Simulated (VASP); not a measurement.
Set up this calculation in VASP 6.6.1, as the native input.

| Quantity | Value |
| --- | --- |
| Task | relaxation of cell and atoms |
| Functional | PBE |
| Potentials or basis | VASP PAW PBE potentials, release 64 (Si, Ge_d) |
| Cutoff | 500 eV |
| k mesh | 3 × 3 × 4 |
| Occupations | gaussian, width 0.2 eV |
| Spin | no spin polarisation |
| Dipole correction | no |
| Further INCAR settings | ALGO = Normal; EDIFF = 1e-07; IBRION = 2; EDIFFG = -0.08; NSW = 36; ISIF = 3 |

The structure of Si2Ge lies in POSCAR:

```
Si2Ge
1.0
    4.9472023600      0.0000000000      0.0000000000
    0.0000000000      4.9472023600      0.0000000000
    0.0000000000      0.0000000000      4.3769046300
Si Ge
4 2
Direct
    0.6846354300      0.6846354300      0.5000000000
    0.3153645700      0.3153645700      0.5000000000
    0.3153645700      0.6846354300      0.5000000000
    0.6846354300      0.3153645700      0.5000000000
    0.0000000000      0.0000000000      0.7408699600
    0.0000000000      0.0000000000      0.2591300400
```

The cell was generated, and may not be a known phase.

These files were run (other wordings do the same):

INCAR

```
SYSTEM = Si2Ge
PREC     = Accurate       ! precision mode
ENCUT    = 500            ! plane-wave cutoff, eV
EDIFF    = 1E-7           ! SCF threshold, eV
ISMEAR   = 0              ! smearing method
SIGMA    = 0.2            ! smearing width, eV
LREAL    = .False.        ! projectors in reciprocal space
LASPH    = .True.         ! aspherical terms in the spheres
NELM     = 120            ! most SCF steps
ALGO     = Normal         ! electronic algorithm
ISIF     = 3              ! what is computed and relaxed
LWAVE    = .False.        ! write WAVECAR
LCHARG   = .False.        ! write CHGCAR
GGA      = PE             ! functional
IBRION   = 2              ! ionic algorithm
NSW      = 36             ! ionic steps
EDIFFG   = -0.08          ! ionic threshold
GGA_COMPAT= .False.      
NELMIN   = 4
```

KPOINTS

```
Automatic mesh
0
Gamma
  3 3 4
  0 0 0
```

Potentials or basis: VASP PAW PBE potentials, release 64 (Si, Ge_d).

The run is started by

```sh
$ cat potpaw_PBE.64/Si/POTCAR potpaw_PBE.64/Ge_d/POTCAR > POTCAR
$ mpirun -np 1 vasp_std > vasp.out
```

It gave:

The relaxed volume is 26.15 Å³/atom, the relaxed cell is a = 5.114 Å, b = 5.114 Å, c = 6.001 Å, α = 90.00°, β = 90.00°, γ = 90.00° and the space group after relaxing (to 0.1 Å) is P4/mmm (No. 123). The energy gained by relaxing is 2029.6 meV/atom and the ionic steps are 21. The pressure after relaxing is 0.0 GPa and the largest force after relaxing is 0.020 eV/Å. The band gap on the k mesh is zero (bands 22 and 23 overlap by 2.15 eV).

Caveat: the k points lie up to 0.41 Å⁻¹ apart in the final cell, too coarse for converged energies and pressures of a metal; the volume moved by over 15 % at a fixed basis, so the end points are rough.

Run time: 7.5 min on 1 thread of Intel Xeon 8481C, on a shared host, peak memory 0.2 GiB.
